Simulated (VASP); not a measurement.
# PbAu (P1) in VASP: single point with r2SCAN

Aim: the single point of PbAu with r2SCAN.

Everything below comes from runs of VASP 6.6.1. Logs are shortened: lines on timing, memory, paths and dates and some standing lists are left out, and cuts for length are marked.

### 1 The cell of the first run

The typed cell holds 2 atoms: a = 4.851 Å, b = 4.846 Å, c = 4.419 Å, α = 57.01°, β = 64.06°, γ = 59.86°.

### 2 Single point, r2SCAN

POSCAR

```
PbAu
1.0
   -0.1743060000      3.2361690000      3.6095700000
    3.4160920000     -0.0018590000      3.4371230000
    3.2951240000      2.9427540000      0.1191090000
Pb Au
1 1
Direct
    0.0133940000      0.0504600000      0.9482010000
    0.2548650000      0.2401680000      0.1902860000
```

INCAR.step1

```
SYSTEM = PbAu
  ALGO = Normal
  EDIFF = 1E-5
  ENCUT = 440
  GGA = PE
  GGA_COMPAT = .False.
  ISMEAR = -1
  LASPH = .True.
  LCHARG = .False.
  LREAL = .False.
  LWAVE = .True.
  NBANDS = 20
  NELM = 120
  PREC = Accurate
  SIGMA = 0.1
```

INCAR.step2

```
SYSTEM = PbAu
  ALGO = Normal
  EDIFF = 1E-6
  ENCUT = 440
  GGA_COMPAT = .False.
  ISIF = 2
  ISMEAR = -1
  ISTART = 1
  LASPH = .True.
  LCHARG = .False.
  LMIXTAU = .True.
  LREAL = .False.
  LWAVE = .False.
  METAGGA = R2SCAN
  NBANDS = 20
  NELM = 120
  PREC = Accurate
  SIGMA = 0.1
```

KPOINTS

```
Automatic mesh
0
Gamma
  5 5 5
  0 0 0.5
```

Potentials or basis: VASP PAW PBE potentials, release 64 (Pb_d, Au).

On the command line:

```
$ cat potpaw_PBE.64/Pb_d/POTCAR potpaw_PBE.64/Au/POTCAR > POTCAR
$ cp INCAR.step1 INCAR
$ mpirun -np 1 vasp_std > vasp.out
$ cp INCAR.step2 INCAR
$ mpirun -np 1 vasp_std > vasp.out
```

OUTCAR:

```text
SYSTEM = PbAu
   EDIFF = 1E-6
   ENCUT = 440
   ISIF = 2
   ISMEAR = -1
   ISTART = 1
   LASPH = .True.
   LREAL = .False.
   METAGGA = R2SCAN
   NELM = 120
   PREC = Accurate

 ion  position               nearest neighbor table
   1  0.013  0.050  0.948-   2 2.57   2 2.78   2 3.12   2 3.14
   2  0.255  0.240  0.190-   1 2.57   1 2.78   1 3.12   1 3.14

  LATTYP: Found a triclinic cell.
 ALAT       =     4.8379252883
 B/A-ratio  =     1.2804447297
 C/A-ratio  =     1.0016644916
 COS(alpha) =     0.0006015914
 COS(beta)  =     0.4981312503
 COS(gamma) =     0.7048496350

  Lattice vectors:

 A1 = (  -3.5903980000,   3.2380280000,   0.1724470000)
 A2 = (  -0.2952740000,   6.1807820000,   0.2915560000)
 A3 = (  -3.4160920000,   0.0018590000,  -3.4371230000)

Analysis of symmetry for initial positions (statically):
=====================================================================
 Subroutine PRICEL returns:
 Original cell was already a primitive cell.

 Routine SETGRP: Setting up the symmetry group for a
 triclinic supercell.

 Subroutine GETGRP returns: Found  1 space group operations
 (whereof  1 operations were pure point group operations)
 out of a pool of  2 trial point group operations.

The static configuration has the point symmetry C_1 .

Analysis of symmetry for dynamics (positions and initial velocities):
=====================================================================
 Subroutine PRICEL returns:
 Original cell was already a primitive cell.

 Routine SETGRP: Setting up the symmetry group for a
 triclinic supercell.

 Subroutine GETGRP returns: Found  1 space group operations
 (whereof  1 operations were pure point group operations)
 out of a pool of  2 trial point group operations.

The dynamic configuration has the point symmetry C_1 .

 Subroutine INISYM returns: Found  1 space group operations
 (whereof  1 operations are pure point group operations),
 and found     1 'primitive' translations

----------------------------------------------------------------------------------------

                                     Primitive cell

  volume of cell :      73.4065

  direct lattice vectors                    reciprocal lattice vectors
    -0.174306000  3.236169000  3.609570000    -0.137792099  0.148745227  0.137029429
     3.416092000 -0.001859000  3.437123000     0.139451228 -0.162311923  0.152255254
     3.295124000  2.942754000  0.119109000     0.151619115  0.176138939 -0.150596125

  length of vectors
     4.850996595  4.845977974  4.419483028     0.244722025  0.262628003  0.276934062

  position of ions in fractional coordinates (direct lattice)
     0.013394000  0.050460000  0.948201000
     0.254865000  0.240168000  0.190286000

  ion indices of the primitive-cell ions
   primitive index   ion index
                 1           1
                 2           2

----------------------------------------------------------------------------------------

 KPOINTS: Automatic mesh

Automatic generation of k-mesh.
 Grid dimensions read from file:
 generate k-points for:    5    5    5

 Generating k-lattice:

  Cartesian coordinates                     Fractional coordinates (reciprocal lattice)
    -0.027558420  0.029749045  0.027405886     0.200000000 -0.000000000  0.000000000
     0.027890246 -0.032462385  0.030451051     0.000000000  0.200000000 -0.000000000
     0.030323823  0.035227788 -0.030119225     0.000000000  0.000000000  0.200000000

  Length of vectors
     0.048944405  0.052525601  0.055386812

  Shift w.r.t. Gamma in fractional coordinates (k-lattice)
     0.000000000  0.000000000  0.500000000

 Subroutine IBZKPT returns following result:
 ===========================================

 Found     63 irreducible k-points:

 Following reciprocal coordinates:
            Coordinates               Weight
  0.000000  0.000000  0.100000      2.000000
  0.200000  0.000000  0.100000      2.000000
  0.400000  0.000000  0.100000      2.000000
 -0.400000 -0.000000  0.100000      2.000000
 -0.200000  0.000000  0.100000      2.000000
  0.000000  0.200000  0.100000      2.000000
[... 16 lines left out ...]
  0.400000 -0.200000  0.100000      2.000000
 -0.400000 -0.200000  0.100000      2.000000
 [... further k-points ...]
   k-points           NKPTS =     63   k-points in BZ     NKDIM =     63   number of bands    NBANDS=     20
   number of dos      NEDOS =    301   number of ions     NIONS =      2
   total plane-waves  NPLWV =  38880
   dimension x,y,z NGX =    36 NGY =   36 NGZ =   30
   dimension x,y,z NGXF=    72 NGYF=   72 NGZF=   60
   ions per type =               1   1
   NGX,Y,Z   is equivalent  to a cutoff of  12.34, 12.35, 11.28 a.u.
   NGXF,Y,Z  is equivalent  to a cutoff of  24.67, 24.70, 22.57 a.u.
 SYSTEM =  PbAu
   PREC   = accura    normal or accurate (medium, high low for compatibility)
   ISTART =      1    job   : 0-new  1-cont  2-samecut
   ICHARG =      0    charge: 1-file 2-atom 10-const
   ISPIN  =      1    spin polarized calculation?
   LNONCOLLINEAR =      F non collinear calculations
   LSORBIT =      F    spin-orbit coupling
   LASPH  =      T    aspherical Exc in radial PAW
   ENCUT  =  440.0 eV  32.34 Ry    5.69 a.u.   8.30  8.29  7.56*2*pi/ulx,y,z
   NELM   =    120;   NELMIN=  2; NELMDL=  0     # of ELM steps
   EDIFF  = 0.1E-05   stopping-criterion for ELM
   LREAL  =      F    real-space projection
   EDIFFG = 0.1E-04   stopping-criterion for IOM
   NSW    =      0    number of steps for IOM
   IBRION =     -1    ionic relax: 0-MD 1-quasi-New 2-CG
   NFREE  =      0    steps in history (QN), initial steepest desc. (CG)
   ISIF   =      2    stress and relaxation
   ISYM   =      2    0-nonsym 1-usesym 2-fastsym
   POTIM  = 0.5000    time-step for ionic-motion
   TEBEG  =    0.0;   TEEND  =   0.0 temperature during run
   PSTRESS=    0.0 pullay stress
   NELECT =      25.0000    total number of electrons
   NUPDOWN=      -1.0000    fix difference up-down
   EMIN   =  10.00;   EMAX   =-10.00  energy-range for DOS
   EFERMI =   0.00;   METHOD = LEGACY
   ISMEAR =    -1;   SIGMA  =   0.10  broadening in eV -4-tet -1-fermi 0-gaus
   EFERMI_NEDOS =   21; number of points for ismear=-14 and -15
   IALGO  =     38    algorithm
   IMIX   =      4    mixing-type and parameters
     AMIX     =   0.40;   BMIX     =  1.00
     AMIX_MAG =   1.60;   BMIX_MAG =  1.00
  volume/ion in A,a.u.               =      36.70       247.69
  Fermi-wavevector in a.u.,A,eV,Ry     =   1.143256  2.160440 17.783276  1.307034
  Thomas-Fermi vector in A             =   2.279951
   LORBIT       =      0    0 simple, 1 ext, 2 COOP (PROOUT), +10 PAW based schemes
   METAGGA = R2SCAN    functional components
   LHFCALC =     F    Hartree Fock is set to
   AEXX    =    0.0000 exact exchange contribution
   IVDW    =     0    specifies the selected vdW correction
   LEPSILON=     F    determine dielectric tensor
   LRPA    =     F    only Hartree local field effects (RPA)
 non-spin polarized calculation
  energy-cutoff  :      440.00
  volume of cell :       73.41
 maximum number of plane-waves:      1557
 NGX is ok and might be reduce to    36
   NGX = 17   NGY = 17   NGZ = 15

 number of electron      25.0000001 magnetization

 Free energy of the ion-electron system (eV)
  ---------------------------------------------------
  ext. energy  EPLUGINS =         0.00000000
  ---------------------------------------------------
  free energy    TOTEN  =      -106.05317058 eV

  energy without entropy =     -106.00947120  energy(sigma->0) =     -106.03132089

 E-fermi :   3.4427     XC(G=0):  -9.2007

 val. band max:        3.4405456542   @ k =   0.2000  -0.4000   0.1000
 cond. band min:       3.4619360029   @ k =   0.2000   0.0000   0.5000
 fundamental gap:      0.0213903488
 Fermi energy:         3.4427423486

 k-point     1 :       0.0000    0.0000    0.1000
  band No.  band energies     occupation
      1     -14.2206      2.00000
      2     -14.1770      2.00000
      3     -14.1447      2.00000
      4     -14.1310      2.00000
      5     -14.1114      2.00000
      6      -6.5138      2.00000
[... 12 lines left out ...]
     19      11.6893      0.00000
     20      12.9200      0.00000

 k-point     2 :       0.2000    0.0000    0.1000
  band No.  band energies     occupation
      1     -14.2209      2.00000
      2     -14.1762      2.00000
      3     -14.1453      2.00000
      4     -14.1308      2.00000
      5     -14.1110      2.00000
      6      -6.3757      2.00000
[... 12 lines left out ...]
     19      12.4885      0.00000
     20      12.9679      0.00000

 k-point     3 :       0.4000    0.0000    0.1000
  band No.  band energies     occupation
      1     -14.2217      2.00000
      2     -14.1750      2.00000
      3     -14.1459      2.00000
      4     -14.1306      2.00000
      5     -14.1104      2.00000
      6      -6.0217      2.00000
[... 12 lines left out ...]
     19      13.3623      0.00000
     20      14.4195      0.00000

 k-point     4 :      -0.4000   -0.0000    0.1000
  band No.  band energies     occupation
      1     -14.2215      2.00000
      2     -14.1751      2.00000
      3     -14.1460      2.00000
      4     -14.1304      2.00000
      5     -14.1105      2.00000
      6      -5.9509      2.00000
[... 12 lines left out ...]
     19      13.4865      0.00000
     20      13.9461      0.00000

 k-point     5 :      -0.2000    0.0000    0.1000
  band No.  band energies     occupation
      1     -14.2209      2.00000
      2     -14.1764      2.00000
      3     -14.1450      2.00000
      4     -14.1308      2.00000
      5     -14.1112      2.00000
      6      -6.2791      2.00000
[... 12 lines left out ...]
     19      12.3850      0.00000
     20      13.1172      0.00000
[... 353 lines left out ...]
      6      -6.2006      2.00000
[... 12 lines left out ...]
     19      12.3699      0.00000
     20      12.9914      0.00000

 k-point    22 :       0.2000   -0.2000    0.1000
  band No.  band energies     occupation
      1     -14.2183      2.00000
      2     -14.1776      2.00000
      3     -14.1366      2.00000
      4     -14.1296      2.00000
      5     -14.1119      2.00000
      6      -6.0087      2.00000
[... 12 lines left out ...]
     19      13.3258      0.00000
     20      13.9570      0.00000

 k-point    23 :       0.4000   -0.2000    0.1000
  band No.  band energies     occupation
      1     -14.2210      2.00000
      2     -14.1776      2.00000
      3     -14.1374      2.00000
      4     -14.1279      2.00000
      5     -14.1124      2.00000
      6      -5.7325      2.00000
[... 12 lines left out ...]
     19      13.7645      0.00000
     20      14.5563      0.00000

 k-point    24 :      -0.4000   -0.2000    0.1000
  band No.  band energies     occupation
      1     -14.2232      2.00000
      2     -14.1787      2.00000
      3     -14.1370      2.00000
      4     -14.1262      2.00000
      5     -14.1140      2.00000
      6      -5.7765      2.00000
[... 12 lines left out ...]
     19      13.7118      0.00000
     20      14.8568      0.00000

 [... further k-points ...]

------------------------ aborting loop because EDIFF is reached ----------------------------------------

  FORCE on cell =-STRESS in cart. coord.  units (eV):
  Direction    XX          YY          ZZ          XY          YZ          ZX
  --------------------------------------------------------------------------------------
  -------------------------------------------------------------------------------------
  Total       -0.4910834     -0.4330888     -0.3550965      1.8857524      1.2460359      1.0009261
  in kB      -10.7184411     -9.4526442     -7.7503745     41.1586419     27.1961185     21.8463233
  external PRESSURE =      -9.3071533 kB  Pullay stress =       0.0000000 kB

 VOLUME and BASIS-vectors are now :
 -----------------------------------------------------------------------------
  energy-cutoff  :      440.00
  volume of cell :       73.41
      direct lattice vectors                 reciprocal lattice vectors
    -0.174306000  3.236169000  3.609570000    -0.137792099  0.148745227  0.137029429
     3.416092000 -0.001859000  3.437123000     0.139451228 -0.162311923  0.152255254
     3.295124000  2.942754000  0.119109000     0.151619115  0.176138939 -0.150596125

 POSITION                                       TOTAL-FORCE (eV/Angst)
 -----------------------------------------------------------------------------------
      3.29448      2.83357      0.33472        -0.664708     -0.807267     -1.428282
      1.40303      1.38430      1.76810         0.664708      0.807267      1.428282
 -----------------------------------------------------------------------------------
    total drift:                                0.000051      0.000493      0.000605

  FREE ENERGIE OF THE ION-ELECTRON SYSTEM (eV)
  ---------------------------------------------------
  free  energy   TOTEN  =      -106.0531705817 eV

  energy  without entropy=     -106.0094712044  energy(sigma->0) =     -106.03132089
```

Run time: 4.8 min. Hardware: 1 thread of Intel Xeon (Emerald Rapids), shared host; peak memory 0.25 GiB.

Results:

* Free energy: -106.0532 eV
* Pressure: -0.9 GPa
* Largest force: 1.770 eV/Å
* Band gap on the k mesh: zero (an odd number of electrons rules out a gap without spin polarisation)

Forces on the atoms (eV/Å):
```
Pb  -0.665 -0.807 -1.428
Au   0.665  0.807  1.428
```

Caveat: the PAW data sets were made with another functional, which shifts forces and pressure a little; spin-orbit coupling is left out, which moves the levels of the heavy elements.

The gap in the log of VASP goes by the Fermi energy; the results here count the filled bands.